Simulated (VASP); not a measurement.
# KPrBr4: relaxation of shape and atoms at fixed volume with PBE

The system is KPrBr4.

```
K Pr Br
1.0
     4.97799    0.00000    0.00000
     0.00000    4.97799    0.00000
     0.00000    0.00000    7.42280
K Pr Br
1 1 4
Direct
  0.50000 0.50000 0.50000
  0.00000 0.00000 0.00000
  0.50000 0.00000 0.76927
  0.00000 0.50000 0.23073
  0.50000 0.00000 0.23073
  0.00000 0.50000 0.76927
```

```json
{"Program": "VASP 6.6.1", "Task": "relaxation of shape and atoms at fixed volume", "Functional": "PBE", "Potentials or basis": "VASP PAW PBE potentials, release 64 (K_sv, Pr_3, Br), 4f in core", "Cutoff": "500 eV", "k mesh": "6 × 6 × 4", "Occupations": "gaussian, width 0.02 eV", "Spin": "no spin polarisation", "Dipole correction": "no", "Further INCAR settings": "ALGO = Normal; EDIFF = 1e-07; IBRION = 2; EDIFFG = -0.01; NSW = 50; ISIF = 4"}
```

- Energy gained by relaxing: 0.6 meV/atom
- Ionic steps: 5
- Pressure after relaxing: 3.9 GPa
- Band gap on the k mesh: 2.63 eV (least direct gap 2.99 eV)

Step by step:
| step | energy change (eV) | largest force (eV/Å) | pressure (GPa) | volume (Å³) |
| --- | --- | --- | --- | --- |
| 1 | 0.0000 | 0.0872 | 4.13 | 183.94 |
| 2 | -0.0015 | 0.0641 | 4.08 | 183.94 |
| 3 | -0.0035 | 0.0048 | 3.93 | 183.94 |
| 4 | -0.0035 | 0.0097 | 3.92 | 183.94 |
| 5 | -0.0036 | 0.0007 | 3.92 | 183.94 |

Final structure:
```
K Pr Br
1.0
     4.99264    0.00000    0.00000
     0.00000    4.99264    0.00000
     0.00000    0.00000    7.37933
K Pr Br
1 1 4
Direct
  0.50000 0.50000 0.50000
  0.00000 0.00000 0.00000
  0.50000 0.00000 0.76690
  0.00000 0.50000 0.23310
  0.50000 0.00000 0.23310
  0.00000 0.50000 0.76690
```

Levels at points of the mesh, in eV from the valence-band top:
```
           k point  band 20  band 21  band 22  band 23  band 24  band 25  band 26  band 27  band 28
(0.00, 0.00, 0.00)    -0.78    -0.78    -0.73    -0.73    -0.48     2.63     2.88     4.36     4.90
(0.50, 0.00, 0.00)    -1.94    -1.64    -1.61    -1.02    -0.80     2.80     3.53     4.38     4.48
(0.50, 0.50, 0.00)    -1.16    -1.16    -0.58    -0.32     0.00     2.99     3.10     4.03     4.03
(0.00, 0.00, 0.50)    -1.29    -0.74    -0.74    -0.70    -0.70     2.80     2.89     5.20     5.20
(0.50, 0.00, 0.50)    -1.95    -1.84    -1.80    -1.50    -1.41     2.90     3.48     4.19     5.14
(0.50, 0.50, 0.50)    -1.71    -1.51    -0.64    -0.20    -0.13     3.14     3.41     3.89     3.89
```

Wall time 5.1 min on 1 thread of Intel Xeon 8259CL, on a shared host, peak memory 0.36 GiB.

Caveat: spin-orbit coupling is left out, which moves the levels of the heavy elements; the 4f electrons are frozen in the core, so they carry no moment and show no levels. A k mesh can miss the band edges.
